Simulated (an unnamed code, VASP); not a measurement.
**Two plane-wave programs on CdSe**

```xyz
2
Lattice="2.9532 0.0000 0.0000 -1.4766 2.5576 0.0000 0.0000 0.0000 6.1510" Properties=species:S:1:pos:R:3 pbc="T T T"
Cd    0.0000    0.0000    3.0755
Se    0.0000    0.0000    0.0000
```

Alike in both runs: functional PBE; k mesh 24 × 24 × 10; occupations gaussian, width 0.1 eV; no spin polarisation.

The unnamed code relaxed the structure, and its values are those at the end. VASP's run is a single point on that final structure, the one shown.

|  | VASP | unnamed code |
| --- | --- | --- |
| version | VASP 6.6.1 | unnamed code |
| potentials or method | VASP PAW PBE potentials, release 64 (Cd, Se) | scalar-relativistic, plane waves, PAW |
| plane-wave cutoff (eV) | 520 | 420 |
| valence electrons in the cell | 18 | 36 |

|  | VASP | unnamed code | unnamed code less VASP |
| --- | --- | --- | --- |
| gap on the k mesh at the Fermi level (eV) | none | none | - |
| pressure (GPa) | 0.2 | 0.0 | -0.18 |

A gap of «none» marks a metal or a gap that the smearing closes. VASP's potentials hold 18 valence electrons a cell and the unnamed code's 36, so a difference there can come from the potentials and not from the codes.

How long it took:

|  | unnamed code | VASP |
| --- | --- | --- |
| wall time | 121 s | not given |
| run on | 1 thread | 1 core |
| processor | Arm Neoverse V1 | Intel Xeon 8259CL |
| launch command | `dft run input.yaml --threads 1 --pin off --max-ram 2048MiB --backend cpu --events-out ev --progress --plain --runs-dir out` | `mpirun -np 1 vasp_std > vasp.out` |

Each time is that of a single run on a host shared with other jobs, which can slow it. The unnamed code's time covers its whole relaxation, of 5 steps. The unnamed code was a development build.
